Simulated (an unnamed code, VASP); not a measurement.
**Li2Be2C: VASP beside the unnamed code**

```
Li Be C
1.0
     4.99665    0.00000    0.00000
     0.00000    4.99665    0.00000
     0.00000    0.00000    4.49222
Li Be C
4 4 2
Direct
  0.50000 0.18591 0.00000
  0.18591 0.50000 0.50000
  0.50000 0.81409 0.00000
  0.81409 0.50000 0.50000
  0.19647 0.50000 0.00000
  0.50000 0.80353 0.50000
  0.80353 0.50000 0.00000
  0.50000 0.19647 0.50000
  0.00000 0.00000 0.75000
  0.00000 0.00000 0.25000
```

Change from the starting cell: species swapped into the LaB2C2 type (P4_2/mmc, No. 131).

Alike in both runs: functional PBE; k mesh 8 × 8 × 8; occupations gaussian, width 0.1 eV; no spin polarisation.

The unnamed code relaxed the structure, and its values are those at the end. VASP's run is a single point on that final structure, the one shown.

```csv
,VASP,unnamed code
version,VASP 6.6.1,unnamed code
potentials or method,"VASP PAW PBE potentials, release 64 (Li_sv, Be, C)","scalar-relativistic, plane waves, PAW"
plane-wave cutoff (eV),520,420
valence electrons in the cell,28,28
```

The unnamed code gave:

| Quantity | Value |
| --- | --- |
| gap on the k mesh at the Fermi level (eV) | none |
| rms of the force components (eV/Å) | 0.002 |

What did VASP give for the same quantities?

gap on the k mesh at the Fermi level (eV): none; rms of the force components (eV/Å): 0.004.

A gap of «none» marks a metal or a gap that the smearing closes.

Noted on VASP's run: the cutoff is under 1.25 times that of the potentials, so the pressure is a little rough.

Run times:

- unnamed code: 70 s of wall time on 1 thread of an Arm Neoverse V1, started by `dft run input.yaml --threads 1 --pin off --max-ram 2048MiB --backend cpu --events-out ev --progress --plain --runs-dir out`.

Each time is that of a single run on a host shared with other jobs, which can slow it. The unnamed code's time covers its whole relaxation, of 5 steps. The unnamed code was a development build.
